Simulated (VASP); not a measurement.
A run of VASP 6.6.1 is set up as follows.

The input POSCAR:

```
HfN
1.0
    3.1339080200      0.0000000000      0.0000000000
   -1.5669540100      2.7140439600      0.0000000000
    0.0000000000      0.0000000000      5.4167677200
Hf N
2 2
Direct
    0.6666666700      0.3333333300      0.7500000000
    0.3333333300      0.6666666700      0.2500000000
    0.0000000000      0.0000000000      0.0000000000
    0.0000000000      0.0000000000      0.5000000000
```

INCAR.step1

```
ALGO = Normal
EDIFF = 1E-4
ENCUT = 600
GGA = PE
ISMEAR = 1
LASPH = True
LCHARG = False
LREAL = False
LWAVE = True
NELM = 60
PREC = Accurate
SIGMA = 0.05
```

INCAR.step2

```
ALGO = Normal
EDIFF = 1E-6
EDIFFG = -0.02
ENCUT = 600
IBRION = 2
ISIF = 3
ISMEAR = 1
ISTART = 1
LASPH = True
LCHARG = False
LMIXTAU = True
LREAL = False
LWAVE = False
METAGGA = R2SCAN
NELM = 60
NSW = 80
PREC = Accurate
PSTRESS = 200.0
SIGMA = 0.05
```

Contents of KPOINTS:

```
k-points
0
Gamma
  6 6 3
```

Potentials or basis: VASP PAW PBE potentials, release 64 (Hf_pv, N).

Command:

```sh
$ cat potpaw_PBE.64/Hf_pv/POTCAR potpaw_PBE.64/N/POTCAR > POTCAR
$ cp INCAR.step1 INCAR
$ mpirun -np 1 vasp_std > vasp.out
$ cp INCAR.step2 INCAR
$ mpirun -np 1 vasp_std > vasp.out
```

**Question.** Predict the space group after relaxing (to 0.1 Å).

**Answer.** P6_3/mmc (No. 194).

**Question.** Estimate the band gap on the k mesh.

**Answer.** Zero (bands 15 and 16 overlap by 1.21 eV).

**Question.** Predict the relaxed volume.

**Answer.** 10.80 Å³/atom.

**Question.** Estimate the relaxed cell.

**Answer.** a = 3.062 Å, b = 3.062 Å, c = 5.323 Å, α = 90.00°, β = 90.00°, γ = 120.00°.

The path:
| step | energy change (eV) | largest force (eV/Å) | pressure (GPa) | volume (Å³) |
| --- | --- | --- | --- | --- |
| 1 | 0.0000 | 0.0000 | -0.45 | 46.07 |
| 2 | 2.3003 | 0.0000 | 98.49 | 36.95 |
| 3 | 0.1429 | 0.0000 | 18.70 | 43.40 |
| 4 | 0.1590 | 0.0000 | 19.83 | 43.27 |
| 5 | 0.1659 | 0.0000 | 20.30 | 43.21 |
| 6 | 0.1646 | 0.0000 | 20.21 | 43.22 |
| 7 | 0.1649 | 0.0000 | 20.24 | 43.22 |

Caveat: the k points lie up to 0.39 Å⁻¹ apart in the final cell, too coarse for converged energies and pressures of a metal; the cell is relaxed towards a set pressure, so the run minimises the enthalpy, not the energy; the PAW data sets were made with another functional, which shifts forces and pressure a little; spin-orbit coupling is left out, which moves the levels of the heavy elements.

Run time: the r2SCAN cell relaxation behind this (4 atoms in its input) took 6.9 min of wall time on one MPI rank of Intel Xeon Platinum 8259CL (Skylake/Cascade Lake). The host was shared with other jobs, which can slow a run.
